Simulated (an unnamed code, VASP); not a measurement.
## Two plane-wave programs on GaP

```
CELL_PARAMETERS angstrom
0.05270 2.72359 2.72359
2.72359 0.05270 2.72359
2.72359 2.72359 0.05270
ATOMIC_POSITIONS crystal
Ga 0.00137 0.00137 0.00137
P 0.24863 0.24863 0.24863
```

Change from the starting cell: epitaxial_111 strain -2.0%.

Alike in both runs: task single point; functional r2SCAN; k mesh 8 × 8 × 8; no spin polarisation.

```csv
,VASP,unnamed code
version,VASP 6.6.1,unnamed code
potentials or method,"VASP PAW PBE potentials, release 64 (Ga_d, P)","plane waves, PAW"
plane-wave cutoff (eV),520,500
occupations,"gaussian, width 0.01 eV",fixed
valence electrons in the cell,18,18
```

|  | VASP | unnamed code | unnamed code less VASP |
| --- | --- | --- | --- |
| gap on the k mesh at the Fermi level (eV) | 1.66 | 1.66 | -0.004 |
| pressure (GPa) | 3.0 | 3.0 | +0.03 |
| traceless stress, the component that is largest in VASP (GPa) | -1.51 | -1.50 | +0.007 |

VASP's potentials were made for PBE, not for r2SCAN.

Time and hardware:

|  | VASP | unnamed code |
| --- | --- | --- |
| wall time | not given | 3.4 s |
| run on | 1 core | 2 threads |
| processor | Intel Xeon 8259CL | AMD EPYC 7R13 (Zen 3) |
| launch command | `mpirun -np 1 vasp_std > vasp.out` | `dft run input.yaml --threads 2 --pin off --max-ram 29491MiB --backend cpu --events-out ev --progress --plain --runs-dir out` |

Each run was timed once on a shared host, so it is rough. A time includes anything else that the run computed. The unnamed code was a development build. These times show the scale of the cost.
